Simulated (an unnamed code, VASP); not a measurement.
## One calculation of Ga2SiS, two programs

Contents of INCAR:

```
PREC = Accurate
ENCUT = 600
EDIFF = 1E-6
ISMEAR = 0
SIGMA = 0.1
LREAL = False
LASPH = True
NELM = 60
ALGO = Normal
ISIF = 3
LWAVE = False
LCHARG = False
GGA = PE
IBRION = 2
NSW = 80
EDIFFG = -0.025
```

Contents of KPOINTS:

```
Automatic mesh
0
Gamma
  4 4 2
```

Contents of POSCAR:

```
Ga2SiS
1.0
    4.0473065970      0.0489328500     -0.0409308635
    0.0489328500      4.0277163476     -0.0588528047
   -0.1083514827     -0.1557941395     10.6672924293
Ga Si S
4 2 2
Direct
    0.0027613700      0.5271568506      0.1138958022
   -0.0176923977      0.4973821238      0.6103646424
    0.5126176967     -0.0103147503      0.3850716457
    0.4962438875     -0.0230754112      0.8825145115
   -0.0065273283      0.0070640226      0.5050037550
    0.0247113067     -0.0131310574      1.0035014382
    0.4938926170      0.5253071931      0.2486976191
    0.4939928482      0.4896110289      0.7509505860
```

Input for the unnamed code:

```yaml
crystal:
  lattice:
    - [4.047306597, 0.04893285, -0.0409308635]
    - [0.04893285, 4.0277163476, -0.0588528047]
    - [-0.1083514827, -0.1557941395, 10.6672924293]
  atoms:
    - { symbol: Ga, position: [0.00276137, 0.5271568506, 0.1138958022] }
    - { symbol: Ga, position: [-0.0176923977, 0.4973821238, 0.6103646424] }
    - { symbol: Ga, position: [0.5126176967, -0.0103147503, 0.3850716457] }
    - { symbol: Ga, position: [0.4962438875, -0.0230754112, 0.8825145115] }
    - { symbol: Si, position: [-0.0065273283, 0.0070640226, 0.505003755] }
    - { symbol: Si, position: [0.0247113067, -0.0131310574, 1.0035014382] }
    - { symbol: S, position: [0.493892617, 0.5253071931, 0.2486976191] }
    - { symbol: S, position: [0.4939928482, 0.4896110289, 0.750950586] }
basis:
  ecutwfc: 420
kpoints:
  mp_grid: { grid: [4, 4, 2] }
hamiltonian:
  xc: pbe
scf:
  occupations: { method: gaussian, width: 0.1 }
  lower_state_search: "off"
output:
  forces: true
  stress: true
  eigenvalues: true
relax:
  adjacent_minimum: "off"
  f_tol: 0.025
  max_steps: 60
  cell: { stress_tol: 0.25 }
```

Change from the starting cell: cell x2, atoms moved at random (sigma 0.05 Å) and cell strained at random (1.5 %), then relaxed without symmetry.

Alike in both runs: task relaxation of cell and atoms; functional PBE; k mesh 4 × 4 × 2; occupations gaussian, width 0.1 eV; no spin polarisation.

|  | VASP | unnamed code |
| --- | --- | --- |
| version | VASP 6.6.1 | unnamed code |
| potentials or method | VASP PAW PBE potentials, release 64 (Ga_d, Si, S), cutoff 600 eV | scalar-relativistic, plane waves, PAW |
| valence electrons in the cell | 72 | 72 |

```tsv
	VASP	unnamed code	unnamed code less VASP
gap on the k mesh at the Fermi level, each at its own relaxed structure (eV)	0.37	0.37	+0.002
relaxed volume (Å³/atom)	22.41	22.39	-0.022
relaxed cell length with the largest relative difference (Å)	4.095	4.092	-0.0027
```

How long it took:

- unnamed code: 191 s of wall time on 1 thread of an Intel Xeon at 2.5 GHz (Skylake/Cascade Lake), started by `dft run input.yaml --threads 1 --pin off --max-ram 2560MiB --backend cpu --events-out ev --progress --plain --runs-dir out`.

Each run was timed once on a host shared with other jobs, which can slow it. The unnamed code's time covers its whole relaxation, of 5 steps. The unnamed code was a development build. These times show the scale of the cost.
